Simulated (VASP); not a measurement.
Wanted: the native input for a VASP 6.6.1 run.

| Property | Result |
| --- | --- |
| Task | single point |
| Functional | LDA |
| Potentials or basis | VASP PAW LDA potentials, release 64 (H, C, F) |
| Cutoff | 520 eV |
| k mesh | 3 × 2 × 1 |
| Occupations | fermi-dirac, width 0.05 eV |
| Spin | no spin polarisation |
| Dipole correction | no |
| Further INCAR settings | LREAL = Auto; ALGO = Normal; EDIFF = 1e-06; NBANDS = 130 |

The structure of H8C20F lies in POSCAR:

```
H8C20F
1.0
    5.0487420000      0.0000000000      0.0000000000
    0.0000000000     10.0974850000      0.0000000000
    0.0000000000      0.0000000000     17.1647000000
H C F
16 40 2
Direct
    0.4277868800      0.0000000000      0.0582591000
    0.0722131600      0.0000000000      0.0582591000
    0.9277869200      0.0000000000      0.0582591000
    0.5722132000      0.0000000000      0.0582591000
    0.4277868800      0.2500000000      0.0582591000
    0.0722131600      0.2500000000      0.0582591000
    0.9277869200      0.2500000000      0.0582591000
    0.5722132000      0.2500000000      0.0582591000
    0.4277868800      0.4999999900      0.0582591000
    0.0722131600      0.4999999900      0.0582591000
    0.9277869200      0.4999999900      0.0582591000
    0.5722132000      0.4999999900      0.0582591000
    0.4277868800      0.7499999900      0.0582591000
    0.0722131600      0.7499999900      0.0582591000
    0.9277869200      0.7499999900      0.0582591000
    0.5722132000      0.7499999900      0.0582591000
    0.2500000200      0.0000000000      0.0952361500
    0.7500000600      0.0000000000      0.0952361500
    0.2500000200      0.2500000000      0.0952361500
    0.7500000600      0.2500000000      0.0952361500
    0.2500000200      0.4999999900      0.0952361500
    0.7500000600      0.4999999900      0.0952361500
    0.2500000200      0.7499999900      0.0952361500
    0.7500000600      0.7499999900      0.0952361500
    0.2500000200      0.1250000000      0.1472324000
    0.7500000600      0.1250000000      0.1472324000
    0.2500000200      0.3749999900      0.1472324000
    0.7500000600      0.3749999900      0.1472324000
    0.2500000200      0.6249999900      0.1472324000
    0.7500000600      0.6249999900      0.1472324000
    0.2500000200      0.8749999900      0.1472324000
    0.7500000600      0.8749999900      0.1472324000
    0.0000017107      0.1252206092      0.1931734121
    0.5000070423      0.1252227916      0.1931734560
    0.0000034203      0.3745372423      0.2035024884
    0.4999877445      0.3745444079      0.2035000918
    0.0000064440      0.6227856311      0.1943756090
    0.4999953612      0.6227950083      0.1943714027
   -0.0000139449      0.8762401433      0.2035246123
    0.5000052870      0.8762420104      0.2035220302
   -0.0000023590      0.0093517726      0.2523434988
    0.5000068601      0.0093493068      0.2523430209
    0.0000087862      0.2412969003      0.2525163852
    0.5000120891      0.2413006890      0.2525187031
   -0.0000084151      0.5070554639      0.2508927625
    0.4999925786      0.5070633485      0.2508876987
   -0.0000163127      0.7462923547      0.2530884838
    0.5000256938      0.7462785759      0.2530736871
    0.2500049362      0.0569440159      0.2916637602
    0.7499998813      0.0569347088      0.2916631475
    0.2500116787      0.1932542175      0.2916389807
    0.7500028335      0.1932457862      0.2916498198
    0.2499917674      0.5472750787      0.2971698651
    0.7499954855      0.5472542731      0.2971764494
    0.2500005009      0.7029375702      0.2904229376
    0.7499984758      0.7029369957      0.2904624402
    0.2500125798      0.4979708701      0.3707436188
   -0.2499993288      0.4979082624      0.3707463341
```

These files were run (other wordings do the same):

INCAR

```
PREC = Accurate
ENCUT = 520
EDIFF = 1E-6
ISMEAR = -1
SIGMA = 0.05
LREAL = Auto
LASPH = T
NELM = 60
ALGO = Normal
ISIF = 2
LWAVE = F
LCHARG = F
GGA = CA
NBANDS = 130
```

KPOINTS

```
regular mesh
0
Gamma
  3 2 1
```

Potentials or basis: VASP PAW LDA potentials, release 64 (H, C, F).

Command:

```bash
$ cat potpaw_LDA.64/H/POTCAR potpaw_LDA.64/C/POTCAR potpaw_LDA.64/F/POTCAR > POTCAR
$ mpirun -np 1 vasp_std > vasp.out
```

Results of the run:

```
Largest force          : 8.958 eV/Å
Band gap on the k mesh : 0.50 eV
```

Caveat: there is no dipole correction, which matters where the two faces differ.

Run time: 23 min on 1 thread of AMD EPYC 7R43 64-Core Processor (Zen 3) (shared host), peak memory 0.75 GiB.
